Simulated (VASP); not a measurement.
# Al24H2O37 in VASP: further runs, part 2 of 2

VASP 6.6.1.

### 4 Single point, RPBE

The input, INCAR:

```
SYSTEM = Al24H2O37
ALGO = Normal
EDIFF = 1E-6
ENCUT = 520
GGA = RP
GGA_COMPAT = .FALSE.
ISIF = 2
ISMEAR = 0
LASPH = .TRUE.
LCHARG = .TRUE.
LELF = .TRUE.
LREAL = Auto
LVHAR = .TRUE.
LWAVE = .FALSE.
NBANDS = 185
NELM = 120
NELMDL = -8
PREC = Accurate
SIGMA = 0.03
```

The input, KPOINTS:

```
k-points
0
G
  1 1 1
  0 0 0
```

The input, POSCAR:

```
Al24H2O37
1.0
    9.5180000000      0.0000000000      0.0000000000
   -4.7590000000      8.2428300000      0.0000000000
    0.0000000000      0.0000000000     21.5063460000
Al O H
24 37 2
Direct
    0.0000000000      0.0000000000      0.2169200000
    0.3349935500      0.1665735700      0.3034391000
   -0.0016788400     -0.0009983300      0.3583391400
    0.3333330000      0.1666670000      0.1162450000
    0.1666670000      0.3333330000      0.1941760000
    0.1672954400      0.3351053300      0.3160812500
    0.0000000000      0.5000000000      0.2169200000
    0.3346638500      0.6654920500      0.3052022600
   -0.0002915500      0.5002310700      0.3605929500
    0.3333330000      0.6666670000      0.1162450000
    0.1666670000      0.8333330000      0.1941760000
    0.1664797000      0.8331873200      0.3175781400
    0.5000000000      0.0000000000      0.2169200000
    0.8326971900      0.1671466600      0.3055756700
    0.5005547800      0.0002657300      0.3619621700
    0.8333330000      0.1666670000      0.1162450000
    0.6666670000      0.3333330000      0.1941760000
    0.6648005600      0.3345920300      0.3172033400
    0.5000000000      0.5000000000      0.2169200000
    0.8302421800      0.6654105800      0.3048144900
    0.5077688000      0.5086278700      0.3809383900
    0.8333330000      0.6666670000      0.1162450000
    0.6666670000      0.8333330000      0.1941760000
    0.6653770400      0.8314850000      0.3168081200
    0.1531200000      0.0000000000      0.1552100000
    0.0000000000      0.1531200000      0.1552100000
    0.3468800000      0.3468800000      0.1552100000
    0.4939086100      0.1751676400      0.3587083300
    0.3281055700      0.3227763400      0.3581146600
    0.1808955100      0.0071244500      0.3582536400
    0.0103930600      0.3351070300      0.2585672300
    0.1653554100      0.1763682300      0.2583911400
    0.3211227500      0.4871147300      0.2574838900
    0.1531200000      0.5000000000      0.1552100000
    0.0000000000      0.6531200000      0.1552100000
    0.3468800000      0.8468800000      0.1552100000
    0.4953024000      0.6741123600      0.3580696900
    0.3249099000      0.8196372500      0.3588978500
    0.1806044500      0.5042320900      0.3597418700
    0.0109705500      0.8356428800      0.2586929700
    0.1646217000      0.6754479900      0.2587654500
    0.3230908700      0.9878070900      0.2579467300
    0.6531200000      0.0000000000      0.1552100000
    0.5000000000      0.1531200000      0.1552100000
    0.8468800000      0.3468800000      0.1552100000
    0.9975974100      0.1772280900      0.3589698700
    0.8234362500      0.3200388600      0.3587526200
    0.6806649700      0.0044890600      0.3589034900
    0.5110893200      0.3329825400      0.2570457300
    0.6647574400      0.1757500300      0.2584363100
    0.8236161800      0.4889235900      0.2582154400
    0.6531200000      0.5000000000      0.1552100000
    0.5000000000      0.6531200000      0.1552100000
    0.8468800000      0.8468800000      0.1552100000
    0.9942443100      0.6755753600      0.3587755200
    0.8227975800      0.8182578100      0.3590570600
    0.6778178100      0.5055110300      0.3578499300
    0.5112293800      0.8351275500      0.2581998100
    0.6666122000      0.6791740700      0.2566353000
    0.8257683500      0.9903411400      0.2590500000
    0.4141194100      0.4202763000      0.4583373100
    0.3296802800      0.3280093100      0.4182664200
    0.3560427400      0.4708033600      0.4757325300
```

Run with:

```sh
> cat potpaw_PBE.64/Al/POTCAR potpaw_PBE.64/O/POTCAR potpaw_PBE.64/H/POTCAR > POTCAR
> mpirun -np 1 vasp_gam > vasp.out
```

Wall time 22 min (1 thread of Oxide Virtual Turin-like, shared host); peak memory 1.4 GiB.

The run converged. Its results:

- Free energy: -416.9403 eV
- Largest force: 6.307 eV/Å

Forces in eV/Å, atoms in the order of the input:
```
Al  -0.014 -0.024 -2.526
Al   0.003 -0.007  0.047
Al   0.002  0.000  0.153
Al   0.027  0.026  6.293
Al   0.021  0.116 -0.754
Al  -0.006  0.001  0.060
Al  -0.032  0.032 -2.409
Al  -0.008  0.003  0.056
Al  -0.003 -0.003  0.161
Al   0.018 -0.020  6.307
Al   0.013 -0.014 -0.617
Al   0.007  0.000  0.071
Al   0.034  0.006 -2.388
Al   0.009 -0.001  0.063
Al  -0.007  0.005  0.164
Al  -0.008  0.005  6.307
Al  -0.071 -0.034 -0.584
Al   0.009 -0.001  0.056
Al  -0.001  0.042 -1.874
Al   0.003  0.007  0.054
Al   0.028  0.010  0.141
Al  -0.042 -0.002  6.296
Al   0.060 -0.116 -0.630
Al   0.000  0.003  0.073
O    1.888  0.486 -1.373
O   -1.374  1.412 -1.358
O   -0.536 -1.951 -1.469
O   -0.033  0.035  0.203
O   -0.011 -0.025  0.136
O    0.050  0.004  0.209
O   -0.032 -0.015 -0.012
O    0.028 -0.022 -0.005
O    0.011  0.038 -0.008
O    1.850  0.496 -1.433
O   -1.358  1.428 -1.356
O   -0.539 -1.915 -1.401
O   -0.035  0.036  0.159
O   -0.010 -0.052  0.208
O    0.037  0.014  0.193
O   -0.029 -0.014 -0.008
O    0.023 -0.017 -0.010
O    0.007  0.030 -0.005
O    1.940  0.499 -1.379
O   -1.377  1.346 -1.476
O   -0.511 -1.910 -1.401
O   -0.045  0.034  0.207
O   -0.021 -0.052  0.208
O    0.059  0.001  0.204
O   -0.037 -0.009 -0.004
O    0.021 -0.018 -0.005
O    0.005  0.028 -0.009
O    1.949  0.518 -1.489
O   -1.456  1.406 -1.499
O   -0.480 -1.826 -1.449
O   -0.036  0.043  0.208
O   -0.018 -0.040  0.210
O    0.048  0.008  0.168
O   -0.029 -0.010 -0.009
O    0.029 -0.029 -0.006
O    0.000  0.032 -0.012
O    0.063 -0.029  0.242
H   -0.007 -0.034 -0.009
H   -0.081  0.042  0.111
```

Levels at points of the mesh, in eV from the Fermi level:
```tsv
k point	band 146	band 147	band 148	band 149	band 150	band 151
(0.00, 0.00, 0.00)	-0.55	-0.21	-0.21	0.23	0.66	0.67
```

Caveat: the k points lie up to 0.76 Å⁻¹ apart; there is no dipole correction, which matters where the two faces differ; the PAW data sets were made with another functional, which shifts forces and pressure a little.

### 5 Overview

| level | cell | largest force (eV/Å) |
| --- | --- | --- |
| PBE+D3(BJ) | as given, atomic positions A | 6.59 |
| RPBE | as given, atomic positions B | 6.31 |
| RPBE | as given, atomic positions A | 6.31 |

Alike in all rows: task single point; potentials or basis VASP PAW PBE potentials, release 64 (Al, O, H); no spin polarisation; k mesh 1 × 1 × 1; cutoff (eV) 520; smearing gaussian 0.03 eV.

Caveats: all runs use coarse meshes; there is no dipole correction, which matters where the two faces differ; the PAW data sets were made with another functional, which shifts forces and pressure a little (at least some runs).

Absolute energies hang on the potentials; compare differences alone.
